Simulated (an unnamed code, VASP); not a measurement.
One calculation of ZnSe, two programs

```
CELL_PARAMETERS angstrom
4.06540 0.00000 0.00000
-2.03270 3.52074 0.00000
0.00000 0.00000 18.01250
ATOMIC_POSITIONS crystal
Zn 0.33333 0.66667 0.26405
Se 0.66667 0.33333 0.24983
```

Alike in both runs: task single point; functional PBE; dispersion D3(BJ); k mesh 9 × 9 × 1; occupations gaussian, width 0.05 eV; no spin polarisation.

|  | VASP | unnamed code |
| --- | --- | --- |
| version | VASP 6.6.1 | unnamed code |
| potentials or method | VASP PAW PBE potentials, release 64 (Zn, Se) | scalar-relativistic, plane waves, PAW |
| plane-wave cutoff (eV) | 400 | 420 |
| valence electrons in the cell | 18 | 28 |

VASP gave:

* gap on the k mesh at the Fermi level (eV): 1.88
* least direct gap on the mesh (eV): 1.88
* rms of the force components (eV/Å): 0.005

Problem. Which values does the unnamed code return?

Solution. gap on the k mesh at the Fermi level (eV): 1.88; least direct gap on the mesh (eV): 1.88; rms of the force components (eV/Å): 0.000.

Atom by atom the forces differ by 0.005 eV/Å (rms over components). VASP's potentials hold 18 valence electrons a cell and the unnamed code's 28, so a difference there can come from the potentials and not from the codes.

Run times:

- unnamed code: 9.4 s of wall time on 1 thread of an Intel Xeon Platinum 8259CL (Skylake/Cascade Lake), started by `dft run input.yaml --threads 1 --pin off --max-ram 3072MiB --backend cpu --events-out ev --progress --plain --runs-dir out`.

Each run was timed once on a shared host, so it is rough. A run may also have computed things that aren't shown. The unnamed code was a development build. These times show the scale of the cost.
